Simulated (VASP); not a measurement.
A run of VASP 6.6.1:

The input INCAR:

```
ALGO = Normal ; EDIFF = 1E-6
ENCUT = 600 ; GGA = PE
GGA_COMPAT = F ; ISIF = 2
ISMEAR = 0 ; LASPH = T
LCHARG = F ; LREAL = F
LWAVE = F ; NBANDS = 46
NELM = 120 ; PREC = Accurate
SIGMA = 0.02
```

KPOINTS

```
k-points
0
Gamma
  6 6 6
```

Contents of POSCAR:

```
Al2GaN3
1.0
    5.4685279600      0.0000000000      0.0000000000
   -2.7342639800      4.7358841347      0.0000000000
    0.0000000000      0.0000000000      5.1031560000
Al Ga N
4 2 6
Direct
    0.6687975000      0.0000000000      0.9972550000
    0.3312025000      0.3312025000      0.9972550000
    0.0000000000      0.6687975000      0.9972550000
    0.0000000000      0.0000000000      0.4986360000
    0.6666666667      0.3333333333      0.4985220000
    0.3333333333      0.6666666667      0.4985220000
    0.6755295000      0.0000000000      0.3715540000
    0.3244705000      0.3244705000      0.3715540000
    0.0000000000      0.6755295000      0.3715540000
    0.0000000000      0.0000000000      0.8738580000
    0.6666666667      0.3333333333      0.8870170000
    0.3333333333      0.6666666667      0.8870170000
```

Potentials or basis: VASP PAW PBE potentials, release 64 (Al, Ga_d, N).

Run with:

```sh
$ cat potpaw_PBE.64/Al/POTCAR potpaw_PBE.64/Ga_d/POTCAR potpaw_PBE.64/N/POTCAR > POTCAR
$ mpirun -np 1 vasp_std > vasp.out
```

Hardware: 1 thread of Oxide Virtual Turin-like Processor (shared host).

Problem. Estimate the wall time of this run.

Solution. It took 7.1 min on 1 thread of Oxide Virtual Turin-like Processor (shared host), peak memory 0.38 GiB. Counts: scf iterations 15, k points 34.
